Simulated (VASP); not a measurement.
# Cu2O (P4_2/nnm) in VASP: notebook, part 2 of 2

VASP 6.6.1. Earlier steps stand in the parts before.

## (3) Single point, PBE (strain along c alone, the other axes held: -2.0 %)

INCAR reads:

```
SYSTEM = Cu2O
ALGO = Normal ; EDIFF = 1E-6
ENCUT = 600 ; GGA = PE
GGA_COMPAT = .False. ; ISIF = 2
ISMEAR = 0 ; LASPH = .True.
LCHARG = .False. ; LREAL = .False.
LWAVE = .False. ; NBANDS = 37
NELM = 120 ; PREC = Accurate
SIGMA = 0.02
```

KPOINTS reads:

```
k-points
0
Gamma
  8 8 8
  0 0 0
```

POSCAR reads:

```
Cu2O
1.0
    4.2982410474      0.0000000000      0.0000000000
    0.0000000000      4.2982410474      0.0000000000
    0.0000000000      0.0000000000      4.2122762265
Cu O
4 2
Direct
    0.2500000000      0.2500000000      0.2500000000
    0.2500000000      0.7500000000      0.7500000000
    0.7500000000      0.7500000000      0.2500000000
    0.7500000000      0.2500000000      0.7500000000
    0.0000000000      0.0000000000      0.0000000000
    0.5000000000      0.5000000000      0.5000000000
```

Potentials or basis: VASP PAW PBE potentials, release 64 (Cu, O).

The run is started by

```
cat potpaw_PBE.64/Cu/POTCAR potpaw_PBE.64/O/POTCAR > POTCAR
mpirun -np 1 vasp_std > vasp.out
```

OUTCAR:

```text
SYSTEM = Cu2O
   EDIFF = 1E-6
   ENCUT = 600
   GGA = PE
   ISIF = 2
   ISMEAR = 0
   LASPH = .True.
   LREAL = .False.
   NELM = 120
   PREC = Accurate

 ion  position               nearest neighbor table
   1  0.250  0.250  0.250-   5 1.85   6 1.85
   2  0.250  0.750  0.750-   5 1.85   6 1.85
   3  0.750  0.750  0.250-   5 1.85   6 1.85
   4  0.750  0.250  0.750-   5 1.85   6 1.85
   5  0.000  0.000  0.000-   1 1.85   2 1.85   3 1.85   4 1.85
   6  0.500  0.500  0.500-   1 1.85   2 1.85   3 1.85   4 1.85

  LATTYP: Found a simple tetragonal cell.
 ALAT       =     4.2982410474
 C/A-ratio  =     0.9800000000

  Lattice vectors:

 A1 = (   4.2982410474,   0.0000000000,   0.0000000000)
 A2 = (   0.0000000000,   4.2982410474,   0.0000000000)
 A3 = (   0.0000000000,   0.0000000000,   4.2122762265)

Analysis of symmetry for initial positions (statically):
=====================================================================
 Subroutine PRICEL returns:
 Original cell was already a primitive cell.

 Routine SETGRP: Setting up the symmetry group for a
 simple tetragonal supercell.

 Subroutine GETGRP returns: Found 16 space group operations
 (whereof  8 operations were pure point group operations)
 out of a pool of 16 trial point group operations.

The static configuration has the point symmetry D_2d.
 The point group associated with its full space group is D_4h.

Analysis of symmetry for dynamics (positions and initial velocities):
=====================================================================
 Subroutine PRICEL returns:
 Original cell was already a primitive cell.

 Routine SETGRP: Setting up the symmetry group for a
 simple tetragonal supercell.

[... 129 lines left out ...]
   EFERMI_NEDOS =   21; number of points for ismear=-14 and -15
   IALGO  =     38    algorithm
   IMIX   =      4    mixing-type and parameters
     AMIX     =   0.40;   BMIX     =  1.00
     AMIX_MAG =   1.60;   BMIX_MAG =  1.00
  volume/ion in A,a.u.               =      12.97        87.53
  Fermi-wavevector in a.u.,A,eV,Ry     =   1.467027  2.772279 29.282018  2.152168
  Thomas-Fermi vector in A             =   2.582694
   LORBIT       =      0    0 simple, 1 ext, 2 COOP (PROOUT), +10 PAW based schemes
   GGA     = PE    functional components
   LHFCALC =     F    Hartree Fock is set to
   AEXX    =    0.0000 exact exchange contribution
   IVDW    =     0    specifies the selected vdW correction
   LEPSILON=     F    determine dielectric tensor
   LRPA    =     F    only Hartree local field effects (RPA)
 non-spin polarized calculation
 Gauss-broadening in eV      SIGMA  =   0.02
  energy-cutoff  :      600.00
  volume of cell :       77.82
 maximum number of plane-waves:      2624
 NGX is ok and might be reduce to    36
   NGX = 17   NGY = 17   NGZ = 17

 number of electron      55.9999980 magnetization

 Free energy of the ion-electron system (eV)
  ---------------------------------------------------
  ext. energy  EPLUGINS =         0.00000000
  ---------------------------------------------------
  free energy    TOTEN  =       -27.27053391 eV

  energy without entropy =      -27.27053391  energy(sigma->0) =      -27.27053391

 E-fermi :   4.8408     XC(G=0): -11.0103

 val. band max:        4.7306865964   @ k =   0.0000   0.0000   0.0000
 cond. band min:       5.2218069810   @ k =   0.0000   0.0000   0.0000
 fundamental gap:      0.4911203847
 Fermi energy:         4.8407988995

 k-point     1 :       0.0000    0.0000    0.0000
  band No.  band energies     occupation
      1     -15.4058      2.00000
      2     -14.6810      2.00000
      3      -2.5187      2.00000
      4      -2.5187      2.00000
      5      -2.4340      2.00000
      6      -0.1219      2.00000
[... 949 lines left out ...]
     36      13.3769      0.00000
     37      14.7204      0.00000

 [... further k-points ...]

------------------------ aborting loop because EDIFF is reached ----------------------------------------

  FORCE on cell =-STRESS in cart. coord.  units (eV):
  Direction    XX          YY          ZZ          XY          YZ          ZX
  --------------------------------------------------------------------------------------
  -------------------------------------------------------------------------------------
  Total        1.4281146      1.4281146      1.5732197      0.0000000      0.0000000     -0.0000000
  in kB       29.4018910     29.4018910     32.3893011      0.0000000      0.0000000     -0.0000000
  external PRESSURE =      30.3976944 kB  Pullay stress =       0.0000000 kB

 VOLUME and BASIS-vectors are now :
 -----------------------------------------------------------------------------
  energy-cutoff  :      600.00
  volume of cell :       77.82
      direct lattice vectors                 reciprocal lattice vectors
     4.298241047  0.000000000  0.000000000     0.232653308  0.000000000  0.000000000
     0.000000000  4.298241047  0.000000000     0.000000000  0.232653308  0.000000000
     0.000000000  0.000000000  4.212276227     0.000000000  0.000000000  0.237401335

 POSITION                                       TOTAL-FORCE (eV/Angst)
 -----------------------------------------------------------------------------------
      1.07456      1.07456      1.05307         0.000000      0.000000      0.000000
      1.07456      3.22368      3.15921        -0.000000     -0.000000      0.000000
      3.22368      3.22368      1.05307        -0.000000      0.000000     -0.000000
      3.22368      1.07456      3.15921         0.000000      0.000000     -0.000000
      0.00000      0.00000      0.00000         0.000000     -0.000000     -0.000000
      2.14912      2.14912      2.10614         0.000000     -0.000000     -0.000000
 -----------------------------------------------------------------------------------
    total drift:                                0.000000      0.000000      0.000000

  FREE ENERGIE OF THE ION-ELECTRON SYSTEM (eV)
  ---------------------------------------------------
  free  energy   TOTEN  =       -27.2705339100 eV

  energy  without entropy=      -27.2705339100  energy(sigma->0) =      -27.27053391
```

OSZICAR:

```text
N       E                     dE             d eps       ncg     rms          rms(c)
DAV:   1     0.565521813293E+03    0.56552E+03   -0.27484E+04  5550   0.264E+03
DAV:   2     0.678909679456E+02   -0.49763E+03   -0.47330E+03  5560   0.480E+02
DAV:   3    -0.268937869061E+02   -0.94785E+02   -0.90019E+02  6930   0.227E+02
DAV:   4    -0.333110063826E+02   -0.64172E+01   -0.63159E+01  8157   0.657E+01
DAV:   5    -0.333806259936E+02   -0.69620E-01   -0.69582E-01  7349   0.833E+00    0.185E+01
DAV:   6    -0.304766025816E+02    0.29040E+01   -0.52358E+01  7479   0.135E+02    0.124E+01
DAV:   7    -0.272129078132E+02    0.32637E+01   -0.13570E+01  7262   0.882E+01    0.315E+00
DAV:   8    -0.273000677063E+02   -0.87160E-01   -0.16203E+00  6706   0.723E+00    0.161E+00
DAV:   9    -0.272781717930E+02    0.21896E-01   -0.95013E-02  7617   0.405E+00    0.657E-01
DAV:  10    -0.272715190871E+02    0.66527E-02   -0.37775E-02  7633   0.304E+00    0.273E-01
DAV:  11    -0.272705894362E+02    0.92965E-03   -0.57608E-03  9124   0.891E-01    0.710E-02
DAV:  12    -0.272705272414E+02    0.62195E-04   -0.82659E-04  7484   0.290E-01    0.181E-02
DAV:  13    -0.272705347345E+02   -0.74931E-05   -0.85781E-05  7592   0.145E-01    0.772E-03
DAV:  14    -0.272705340728E+02    0.66167E-06   -0.10175E-05  6792   0.615E-02    0.260E-03
DAV:  15    -0.272705339100E+02    0.16280E-06   -0.17368E-06  3760   0.164E-02
   1 F= -.27270534E+02 E0= -.27270534E+02  d E =-.150987E-17
```

stdout:

```text
POSCAR found type information on POSCAR CuO
 POSCAR found :  2 types and       6 ions
 scaLAPACK will be used
 LDA part: xc-table for (Slater+PW92), standard interpolation
 POSCAR, INCAR and KPOINTS ok, starting setup
 FFT: planning ... GRIDC
 FFT: planning ... GRID_SOFT
 FFT: planning ... GRID
 WAVECAR not read
 entering main loop
```

Run time: 6 min. Hardware: 1 thread of Intel Xeon 8259CL, shared host; peak memory 0.34 GiB.

Results:

```yaml
Free_energy: -27.2705 eV
Pressure: 3.0 GPa
Band_gap_on_the_k_mesh: 0.49 eV
```

Caveat: the cell differs from its parent crystal (strain along c alone, the other axes held: -2.0 %); the cell stands under pressure. A k mesh can miss the band edges.

## (4) Single point, PBE

This run uses another cell than the first one, of 12.97 Å³/atom.

INCAR reads:

```
PREC = Accurate
ENCUT = 600
EDIFF = 1E-6
ISMEAR = 0
SIGMA = 0.02
LREAL = False
LASPH = True
NELM = 120
ALGO = Normal
ISIF = 2
LWAVE = False
LCHARG = False
GGA = PE
NBANDS = 37
GGA_COMPAT = False
```

KPOINTS reads:

```
Automatic mesh
0
Gamma
  8 8 8
```

POSCAR is that of step 3.

The run is started by

```
cat potpaw_PBE.64/Cu/POTCAR potpaw_PBE.64/O/POTCAR > POTCAR
mpirun -np 1 vasp_std > vasp.out
```

Wall time 4.4 min (1 thread of Intel Xeon 8259CL, shared host); peak memory 0.34 GiB.

Results (log left out):

```
Free energy            : -27.2705 eV
Pressure               : 3.0 GPa
Band gap on the k mesh : 0.49 eV
```

Stress tensor (GPa, compression positive):
```
2.94 0.00 0.00
0.00 2.94 0.00
0.00 0.00 3.24
```

Levels at points of the mesh, in eV from the valence-band top:
| k point | band 24 | band 25 | band 26 | band 27 | band 28 | band 29 | band 30 | band 31 | band 32 | band 33 |
| --- | --- | --- | --- | --- | --- | --- | --- | --- | --- | --- |
| (0.00, 0.00, 0.00) | -1.60 | -1.58 | -0.05 | -0.05 | 0.00 | 0.49 | 1.15 | 1.34 | 7.78 | 7.78 |
| (0.50, 0.00, 0.00) | -1.69 | -1.22 | -1.22 | -0.41 | -0.41 | 2.21 | 2.21 | 4.22 | 4.22 | 7.35 |
| (0.50, 0.50, 0.00) | -1.52 | -1.23 | -1.23 | -0.69 | -0.69 | 1.90 | 1.90 | 3.79 | 3.79 | 6.98 |
| (0.00, 0.00, 0.50) | -1.72 | -1.22 | -1.22 | -0.44 | -0.44 | 2.23 | 2.23 | 4.21 | 4.21 | 7.27 |
| (0.50, 0.00, 0.50) | -1.48 | -1.23 | -1.23 | -0.67 | -0.67 | 1.88 | 1.88 | 3.82 | 3.82 | 6.67 |
| (0.50, 0.50, 0.50) | -1.63 | -1.02 | -0.61 | -0.59 | -0.59 | 2.40 | 2.40 | 2.53 | 4.83 | 4.83 |

Caveat: the cell stands under pressure.
